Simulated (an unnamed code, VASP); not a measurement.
# AlN in VASP and in the unnamed code

File INCAR:

```
SYSTEM = AlN
  PREC = Accurate
  ENCUT = 520
  EDIFF = 1E-6
  ISMEAR = 0
  SIGMA = 0.05
  LREAL = .FALSE.
  LASPH = .TRUE.
  NELM = 60
  ALGO = Normal
  ISIF = 2
  LWAVE = .FALSE.
  LCHARG = .FALSE.
  NBANDS = 16
```

Contents of KPOINTS:

```
Automatic mesh
0
G
  9 9 6
  0 0 0
```

POSCAR

```
AlN
1.0
    3.2486697589      0.0000000000      0.0000000000
   -1.6243348794      2.8134305397      0.0000000000
    0.0000000000      0.0000000000      4.0666517166
Al N
2 2
Direct
    0.3333333333      0.6666666667      0.7500000000
    0.6666666667      0.3333333333      0.2500000000
    0.3333333333      0.6666666667      0.2500000000
    0.6666666667      0.3333333333      0.7500000000
```

Input for the unnamed code:

```yaml
crystal:
  lattice:
    - [3.2486697589, 0.0, 0.0]
    - [-1.6243348794, 2.8134305397, 0.0]
    - [0.0, 0.0, 4.0666517166]
  atoms:
    - { symbol: Al, position: [0.3333333333, 0.6666666667, 0.75] }
    - { symbol: Al, position: [0.6666666667, 0.3333333333, 0.25] }
    - { symbol: "N", position: [0.3333333333, 0.6666666667, 0.25] }
    - { symbol: "N", position: [0.6666666667, 0.3333333333, 0.75] }
basis:
  ecutwfc: 520.0
kpoints:
  mp_grid: { grid: [9, 9, 6] }
hamiltonian:
  xc: lda
  pseudopotentials: { kind: paw, paw: { folder: soft_1 } }
scf:
  occupations: { method: gaussian, width: 0.05 }
output:
  forces: true
  stress: true
  eigenvalues: true
```

Change from the starting cell: mode 4 frozen in at +0.000 Å, equal normal strain along x, y and z -0.0083.

Alike in both runs: task single point; functional LDA; k mesh 9 × 9 × 6; occupations gaussian, width 0.05 eV; no spin polarisation.

```csv
,VASP,unnamed code
version,VASP 6.6.1,unnamed code
potentials or method,"VASP PAW LDA potentials, release 64 (Al, N), cutoff 520 eV","scalar-relativistic, plane waves, PAW"
valence electrons in the cell,16,16
```

|  | VASP | unnamed code | unnamed code less VASP |
| --- | --- | --- | --- |
| gap on the k mesh at the Fermi level (eV) | 3.81 | 3.80 | -0.010 |
| least direct gap on the mesh (eV) | 3.81 | 3.80 | -0.010 |
| pressure (GPa) | 6.6 | 5.9 | -0.71 |
| traceless stress, the component that is largest in VASP (GPa) | -0.78 | -0.62 | +0.163 |

LDA's correlation is that of Perdew and Zunger in VASP and of Perdew and Wang (1992) in the unnamed code.

Cost of the runs:

|  | VASP | unnamed code |
| --- | --- | --- |
| wall time | not given | 0.63 s |
| run on | 1 core | 1 thread |
| processor | Intel Xeon 8259CL | AMD EPYC 9R45 (Zen 5) |
| launch command | `mpirun -np 1 vasp_std > vasp.out` | `dft run input.yaml --threads 1 --pin off --max-ram 2048MiB --backend cpu --events-out ev --progress --plain --runs-dir out` |

Each run was timed once on a shared host, so it is rough. A run may also have computed things that aren't shown. The unnamed code was a development build.
